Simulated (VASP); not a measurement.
# Ti6N: single point with PBEsol

System: Ti6N, a slab with vacuum.

```
CELL_PARAMETERS angstrom
5.90000 0.00000 0.00000
2.95000 5.10955 0.00000
0.00000 0.00000 15.68460
ATOMIC_POSITIONS crystal
Ti 0.00000 0.00000 0.06376
Ti 0.50000 0.00000 0.06376
Ti 0.00000 0.50000 0.06376
Ti 0.50000 0.50000 0.06376
Ti 0.83658 0.33137 0.20434
Ti 0.32909 0.33348 0.19937
Ti 0.83559 0.83055 0.20279
Ti 0.32892 0.83773 0.20202
Ti 0.00078 0.99935 0.34820
Ti 0.49512 0.00985 0.34151
Ti 0.01184 0.48786 0.34698
Ti 0.49374 0.49371 0.33951
N 0.15517 0.15354 0.49422
N 0.23719 0.95165 0.52263
```

| Quantity | Value |
| --- | --- |
| Program | VASP 6.6.1 |
| Task | single point |
| Functional | PBEsol |
| Potentials or basis | VASP PAW PBE potentials, release 64 (Ti_sv, N) |
| Cutoff | 520 eV |
| k mesh | 3 × 3 × 1 |
| Occupations | gaussian, width 0.1 eV |
| Spin | no spin polarisation |
| Dipole correction | no |
| Further INCAR settings | ALGO = Normal; EDIFF = 1e-06; NBANDS = 90; NELMDL = -8 |

```yaml
Largest_force: 1.576 eV/Å
Band_gap_on_the_k_mesh: zero (bands 77 and 78 overlap by 0.75 eV)
```

Forces on the atoms (eV/Å):
```
Ti  -0.114  0.022  0.260
Ti   0.089 -0.103  0.034
Ti  -0.115  0.086  0.051
Ti   0.093  0.020  0.154
Ti   0.006 -0.018  0.003
Ti   0.001 -0.012 -0.028
Ti   0.009 -0.035  0.001
Ti   0.014  0.007  0.006
Ti   0.018 -0.019  0.129
Ti   0.056 -0.004  0.052
Ti   0.012 -0.117  0.133
Ti   0.010 -0.070  0.017
N    0.063  1.277 -0.922
N   -0.142 -1.035  0.111
```

Levels at points of the mesh, in eV from the Fermi level:
| k point | band 72 | band 73 | band 74 | band 75 | band 76 | band 77 | band 78 | band 79 | band 80 | band 81 |
| --- | --- | --- | --- | --- | --- | --- | --- | --- | --- | --- |
| (0.00, 0.00, 0.00) | -0.09 | -0.02 | 0.02 | 0.05 | 0.38 | 0.58 | 0.60 | 0.63 | 0.64 | 0.67 |

Wall time 17 min on 1 thread of Oxide Virtual Turin-like Processor, with other jobs on the host, peak memory 0.63 GiB.

Caveat: the k points lie up to 0.41 Å⁻¹ apart, too coarse for converged energies and pressures of a metal; the standard files for N, O and F lose accuracy on very short bonds; there is no dipole correction, which matters where the two faces differ; the PAW data sets were made with another functional, which shifts forces and pressure a little.
